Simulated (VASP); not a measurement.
# Ca4In3GeAu4 (a cell with a defect) in VASP: single point with PBE

Aim: the single point of Ca4In3GeAu4 (a cell with a defect) with PBE.

All numbers are computed with VASP 6.6.1; they aren't measurements. Logs are shortened: lines on timing, memory, paths and dates and some standing lists are left out, and cuts for length are marked.

### 1 The cell of the first run

The cell holds a defect, 12 atoms: a = 6.912 Å, b = 4.419 Å, c = 8.185 Å, α = 90.20°, β = 91.42°, γ = 88.83°.

### 2 Single point, PBE

File INCAR:

```
  PREC = Accurate
  ENCUT = 410
  EDIFF = 1E-6
  ISMEAR = -1
  SIGMA = 0.1
  LREAL = F
  LASPH = T
  NELM = 120
  ALGO = Normal
  ISIF = 2
  LWAVE = F
  LCHARG = F
  GGA = PE
  NBANDS = 80
  GGA_COMPAT = F
```

File KPOINTS:

```
regular mesh
0
Gamma
  2 3 2
```

File POSCAR:

```
Ca4In3GeAu4
1.0
    6.9107010000      0.0714170000     -0.0871130000
    0.0444450000      4.4185750000     -0.0074020000
   -0.0990550000     -0.0135240000      8.1843710000
In Ge Ca Au
3 1 4 4
Direct
    0.1752671357      0.2376306242      0.0676418491
    0.6502962606      0.2433499491      0.4338368256
    0.8339440256      0.7386552258      0.9296284213
    0.3276109678      0.7422978416      0.5655632745
    0.0346595695      0.2516092704      0.6794376392
    0.4817401119      0.7477507317      0.1893761509
    0.5189558065      0.2381892257      0.8119805265
    0.9817284107      0.7537917155      0.2998615133
    0.2724116961      0.2238404839      0.3892925269
    0.2210047681      0.7347220856      0.8987087464
    0.7736474069      0.2342322371      0.1079032871
    0.7396002847      0.7630943854      0.6123785474
```

Potentials or basis: VASP PAW PBE potentials, release 64 (In_d, Ge_d, Ca_sv, Au).

On the command line:

```bash
cat potpaw_PBE.64/In_d/POTCAR potpaw_PBE.64/Ge_d/POTCAR potpaw_PBE.64/Ca_sv/POTCAR potpaw_PBE.64/Au/POTCAR > POTCAR
mpirun -np 1 vasp_std > vasp.out
```

OUTCAR:

```text
PREC = Accurate
   ENCUT = 410
   EDIFF = 1E-6
   ISMEAR = -1
   LREAL = F
   LASPH = T
   NELM = 120
   ISIF = 2
   GGA = PE

 ion  position               nearest neighbor table
   1  0.175  0.238  0.068-  10 2.63  10 2.63   9 2.70  11 2.80   6 3.14   8 3.20   7 3.20   8 3.25
                             6 3.26   5 3.30   3 3.38   3 3.43
   2  0.650  0.243  0.434-   9 2.63  12 2.64  12 2.79  11 2.82   6 3.18   6 3.18   7 3.25   5 3.29
                             4 3.30   8 3.32   4 3.37   8 3.45
   3  0.834  0.739  0.930-  11 2.66  12 2.66  10 2.69  11 2.71   8 3.17   7 3.20   7 3.26   6 3.27
                             5 3.28   1 3.38   5 3.40   1 3.43
   4  0.328  0.742  0.566-   9 2.59   9 2.73  10 2.84  12 2.87   2 3.30   2 3.37
   5  0.035  0.252  0.679-   9 2.92  12 3.04  12 3.06  10 3.07  10 3.14   3 3.28   2 3.29   1 3.30
                             3 3.40
   6  0.482  0.748  0.189-  10 2.95   9 3.03  11 3.06  11 3.09   1 3.14   2 3.18   2 3.18   9 3.23
                             1 3.26   3 3.27
   7  0.519  0.238  0.812-  11 2.96  12 3.06  10 3.07  10 3.16   3 3.20   1 3.20   2 3.25   3 3.26
                            12 3.27
   8  0.982  0.754  0.300-  11 2.97   9 3.00  12 3.09   9 3.13  11 3.13   3 3.17   1 3.20   1 3.25
                             2 3.32   2 3.45
   9  0.272  0.224  0.389-   4 2.59   2 2.63   1 2.70   4 2.73   5 2.92   8 3.00   6 3.03   8 3.13
                             6 3.23
  10  0.221  0.735  0.899-   1 2.63   1 2.63   3 2.69   4 2.84   6 2.95   5 3.07   7 3.07   5 3.14
                             7 3.16
  11  0.774  0.234  0.108-   3 2.66   3 2.71   1 2.80   2 2.82   7 2.96   8 2.97   6 3.06   6 3.09
                             8 3.13
  12  0.740  0.763  0.612-   2 2.64   3 2.66   2 2.79   4 2.87   5 3.04   5 3.06   7 3.06   8 3.09
                             7 3.27

  LATTYP: Found a triclinic cell.
 ALAT       =     6.9116190125
 B/A-ratio  =     1.1842350634
 C/A-ratio  =     0.6393299044
 COS(alpha) =     0.0034489214
 COS(beta)  =     0.0204102797
 COS(gamma) =     0.0247204171

  Lattice vectors:

 A1 = (   6.9107010000,   0.0714170000,  -0.0871130000)
 A2 = (   0.0990550000,   0.0135240000,  -8.1843710000)
 A3 = (   0.0444450000,   4.4185750000,  -0.0074020000)

Analysis of symmetry for initial positions (statically):
=====================================================================
 Subroutine PRICEL returns:
 Original cell was already a primitive cell.

 Routine SETGRP: Setting up the symmetry group for a
 triclinic supercell.

 Subroutine GETGRP returns: Found  1 space group operations
 (whereof  1 operations were pure point group operations)
 out of a pool of  2 trial point group operations.

The static configuration has the point symmetry C_1 .

Analysis of symmetry for dynamics (positions and initial velocities):
=====================================================================
 Subroutine PRICEL returns:
 Original cell was already a primitive cell.

 Routine SETGRP: Setting up the symmetry group for a
 triclinic supercell.

 Subroutine GETGRP returns: Found  1 space group operations
 (whereof  1 operations were pure point group operations)
 out of a pool of  2 trial point group operations.

The dynamic configuration has the point symmetry C_1 .

 Subroutine INISYM returns: Found  1 space group operations
 (whereof  1 operations are pure point group operations),
 and found     1 'primitive' translations

----------------------------------------------------------------------------------------

                                     Primitive cell

  volume of cell :     249.8488

  direct lattice vectors                    reciprocal lattice vectors
     6.910701000  0.071417000 -0.087113000     0.144740188 -0.001452964  0.001749382
     0.044445000  4.418575000 -0.007402000    -0.002334713  0.226341372  0.000345754
    -0.099055000 -0.013524000  8.184371000     0.001538477  0.000189240  0.122203032

  length of vectors
     6.911619013  4.418804723  8.184981580     0.144758051  0.226353677  0.122212863

  position of ions in fractional coordinates (direct lattice)
     0.175267136  0.237630624  0.067641849
     0.650296261  0.243349949  0.433836826
     0.833944026  0.738655226  0.929628421
     0.327610968  0.742297842  0.565563275
     0.034659570  0.251609270  0.679437639
     0.481740112  0.747750732  0.189376151
     0.518955807  0.238189226  0.811980527
     0.981728411  0.753791716  0.299861513
     0.272411696  0.223840484  0.389292527
     0.221004768  0.734722086  0.898708746
     0.773647407  0.234232237  0.107903287
     0.739600285  0.763094385  0.612378547

  ion indices of the primitive-cell ions
   primitive index   ion index
                 1           1
                 2           2
                 3           3
                 4           4
                 5           5
                 6           6
                 7           7
                 8           8
                 9           9
                10          10
                11          11
                12          12

----------------------------------------------------------------------------------------

 KPOINTS: regular mesh

Automatic generation of k-mesh.
 Grid dimensions read from file:
 generate k-points for:    2    3    2

 Generating k-lattice:

  Cartesian coordinates                     Fractional coordinates (reciprocal lattice)
     0.072370094 -0.000726482  0.000874691     0.500000000  0.000000000 -0.000000000
    -0.000778238  0.075447124  0.000115251    -0.000000000  0.333333333 -0.000000000
     0.000769239  0.000094620  0.061101516     0.000000000 -0.000000000  0.500000000

  Length of vectors
     0.072379026  0.075451226  0.061106431

  Shift w.r.t. Gamma in fractional coordinates (k-lattice)
     0.000000000  0.000000000  0.000000000

 Subroutine IBZKPT returns following result:
 ===========================================

 Found      8 irreducible k-points:

 Following reciprocal coordinates:
            Coordinates               Weight
  0.000000  0.000000  0.000000      1.000000
  0.500000  0.000000  0.000000      1.000000
  0.000000  0.333333  0.000000      2.000000
  0.500000  0.333333 -0.000000      2.000000
  0.000000  0.000000  0.500000      1.000000
  0.500000  0.000000  0.500000      1.000000
  0.000000  0.333333  0.500000      2.000000
  0.500000  0.333333  0.500000      2.000000
   k-points           NKPTS =      8   k-points in BZ     NKDIM =      8   number of bands    NBANDS=     80
   number of dos      NEDOS =    301   number of ions     NIONS =     12
   total plane-waves  NPLWV =  77760
   dimension x,y,z NGX =    48 NGY =   30 NGZ =   54
   dimension x,y,z NGXF=    96 NGYF=   60 NGZF=  108
   ions per type =               3   1   4   4
   NGX,Y,Z   is equivalent  to a cutoff of  11.55, 11.29, 10.97 a.u.
   NGXF,Y,Z  is equivalent  to a cutoff of  23.09, 22.57, 21.94 a.u.
 SYSTEM =  unknown system
   PREC   = accura    normal or accurate (medium, high low for compatibility)
   ISTART =      0    job   : 0-new  1-cont  2-samecut
   ICHARG =      2    charge: 1-file 2-atom 10-const
   ISPIN  =      1    spin polarized calculation?
   LNONCOLLINEAR =      F non collinear calculations
   LSORBIT =      F    spin-orbit coupling
   LASPH  =      T    aspherical Exc in radial PAW
   ENCUT  =  410.0 eV  30.13 Ry    5.49 a.u.  11.41  7.30 13.51*2*pi/ulx,y,z
   NELM   =    120;   NELMIN=  2; NELMDL= -5     # of ELM steps
   EDIFF  = 0.1E-05   stopping-criterion for ELM
   LREAL  =      F    real-space projection
   EDIFFG = 0.1E-04   stopping-criterion for IOM
   NSW    =      0    number of steps for IOM
   IBRION =     -1    ionic relax: 0-MD 1-quasi-New 2-CG
   NFREE  =      0    steps in history (QN), initial steepest desc. (CG)
   ISIF   =      2    stress and relaxation
   ISYM   =      2    0-nonsym 1-usesym 2-fastsym
   POTIM  = 0.5000    time-step for ionic-motion
   TEBEG  =    0.0;   TEEND  =   0.0 temperature during run
   PSTRESS=    0.0 pullay stress
   NELECT =     137.0000    total number of electrons
   NUPDOWN=      -1.0000    fix difference up-down
   EMIN   =  10.00;   EMAX   =-10.00  energy-range for DOS
   EFERMI =   0.00;   METHOD = LEGACY
   ISMEAR =    -1;   SIGMA  =   0.10  broadening in eV -4-tet -1-fermi 0-gaus
   EFERMI_NEDOS =   21; number of points for ismear=-14 and -15
   IALGO  =     38    algorithm
   IMIX   =      4    mixing-type and parameters
     AMIX     =   0.40;   BMIX     =  1.00
     AMIX_MAG =   1.60;   BMIX_MAG =  1.00
  volume/ion in A,a.u.               =      20.82       140.51
  Fermi-wavevector in a.u.,A,eV,Ry     =   1.339952  2.532142 24.428876  1.795472
  Thomas-Fermi vector in A             =   2.468303
   LORBIT       =      0    0 simple, 1 ext, 2 COOP (PROOUT), +10 PAW based schemes
   GGA     = PE    functional components
   LHFCALC =     F    Hartree Fock is set to
   AEXX    =    0.0000 exact exchange contribution
   IVDW    =     0    specifies the selected vdW correction
   LEPSILON=     F    determine dielectric tensor
   LRPA    =     F    only Hartree local field effects (RPA)
 non-spin polarized calculation
  energy-cutoff  :      410.00
  volume of cell :      249.85
 maximum number of plane-waves:      4732
 NGX is ok and might be reduce to    48
   NGX = 23   NGY = 15   NGZ = 27

 number of electron     137.0000030 magnetization

 Free energy of the ion-electron system (eV)
  ---------------------------------------------------
  ext. energy  EPLUGINS =         0.00000000
  ---------------------------------------------------
  free energy    TOTEN  =       -39.15381230 eV

  energy without entropy =      -38.97096834  energy(sigma->0) =      -39.06239032

 E-fermi :   7.5453     XC(G=0): -10.9366

 val. band max:        7.4778942029   @ k =   0.5000   0.3333  -0.0000
 cond. band min:       7.5678616639   @ k =   0.0000   0.3333   0.5000
 fundamental gap:      0.0899674610
 Fermi energy:         7.5453176524

 k-point     1 :       0.0000    0.0000    0.0000
  band No.  band energies     occupation
      1     -33.4769      2.00000
      2     -33.3708      2.00000
      3     -33.3534      2.00000
      4     -33.3273      2.00000
      5     -17.0089      2.00000
      6     -17.0031      2.00000
[... 72 lines left out ...]
     79      10.6707      0.00000
     80      10.7912      0.00000

 k-point     2 :       0.5000    0.0000    0.0000
  band No.  band energies     occupation
      1     -33.4766      2.00000
      2     -33.3645      2.00000
      3     -33.3597      2.00000
      4     -33.3277      2.00000
      5     -17.0089      2.00000
      6     -17.0030      2.00000
[... 72 lines left out ...]
     79      10.2100      0.00000
     80      10.4421      0.00000
[... 413 lines left out ...]
     79      10.8374      0.00000
     80      11.0303      0.00000

 k-point     8 :       0.5000    0.3333    0.5000
  band No.  band energies     occupation
      1     -33.4758      2.00000
      2     -33.3635      2.00000
      3     -33.3590      2.00000
      4     -33.3272      2.00000
      5     -17.0086      2.00000
      6     -17.0029      2.00000
[... 72 lines left out ...]
     79      10.8693      0.00000
     80      10.9170      0.00000

------------------------ aborting loop because EDIFF is reached ----------------------------------------

  FORCE on cell =-STRESS in cart. coord.  units (eV):
  Direction    XX          YY          ZZ          XY          YZ          ZX
  --------------------------------------------------------------------------------------
  -------------------------------------------------------------------------------------
  Total       20.7388079     20.0601314     16.5307656     -1.0946798     -0.5222571      0.4714807
  in kB      132.9894425    128.6373693    106.0049990     -7.0197314     -3.3490197      3.0234118
  external PRESSURE =     122.5439369 kB  Pullay stress =       0.0000000 kB

 VOLUME and BASIS-vectors are now :
 -----------------------------------------------------------------------------
  energy-cutoff  :      410.00
  volume of cell :      249.85
      direct lattice vectors                 reciprocal lattice vectors
     6.910701000  0.071417000 -0.087113000     0.144740188 -0.001452964  0.001749382
     0.044445000  4.418575000 -0.007402000    -0.002334713  0.226341372  0.000345754
    -0.099055000 -0.013524000  8.184371000     0.001538477  0.000189240  0.122203032

 POSITION                                       TOTAL-FORCE (eV/Angst)
 -----------------------------------------------------------------------------------
      1.21508      1.06159      0.53658        -0.221864      0.176927      0.212239
      4.46185      1.11584      3.49223         1.278895      0.689559     -0.184420
      5.70388      3.31079      7.53031        -0.406966     -0.219219     -0.050251
      2.24099      3.29565      4.59475         0.026134     -0.376767      0.294743
      0.18340      1.10504      5.55589        -0.328345     -0.105254      0.053274
      3.34364      3.33584      1.50242         0.188581     -0.313599      0.287693
      3.51650      1.07854      6.59858        -0.055216      0.120395     -0.534434
      6.78823      3.39674      2.36308         0.030889     -0.379167      0.572532
      1.85394      1.00325      3.16073        -0.540185      0.547558      0.336005
      1.47093      3.25005      7.33068         0.929716      0.149215     -1.196427
      5.34617      1.08876      0.81399        -0.386564      0.398396      0.523970
      5.08441      3.41633      4.94186        -0.515076     -0.688043     -0.314923
 -----------------------------------------------------------------------------------
    total drift:                                0.001858      0.001032     -0.001205

  FREE ENERGIE OF THE ION-ELECTRON SYSTEM (eV)
  ---------------------------------------------------
  free  energy   TOTEN  =       -39.1538123007 eV

  energy  without entropy=      -38.9709683400  energy(sigma->0) =      -39.06239032
```

Wall time 2.4 min (1 thread of Intel Xeon (Emerald Rapids), shared host); peak memory 0.32 GiB.

Results:

```yaml
Free_energy: -39.1538 eV
Pressure: 12.3 GPa
Largest_force: 1.523 eV/Å
Band_gap_on_the_k_mesh: zero (an odd number of electrons rules out a gap without spin polarisation)
```

Forces on the atoms (eV/Å):
```
In  -0.222  0.177  0.212
In   1.279  0.690 -0.184
In  -0.407 -0.219 -0.050
Ge   0.026 -0.377  0.295
Ca  -0.328 -0.105  0.053
Ca   0.189 -0.314  0.288
Ca  -0.055  0.120 -0.534
Ca   0.031 -0.379  0.573
Au  -0.540  0.548  0.336
Au   0.930  0.149 -1.196
Au  -0.387  0.398  0.524
Au  -0.515 -0.688 -0.315
```

Caveat: the k points lie up to 0.47 Å⁻¹ apart, too coarse for converged energies and pressures of a metal; spin-orbit coupling is left out, which moves the levels of the heavy elements.

The gap in the log of VASP goes by the Fermi energy; the results here count the filled bands.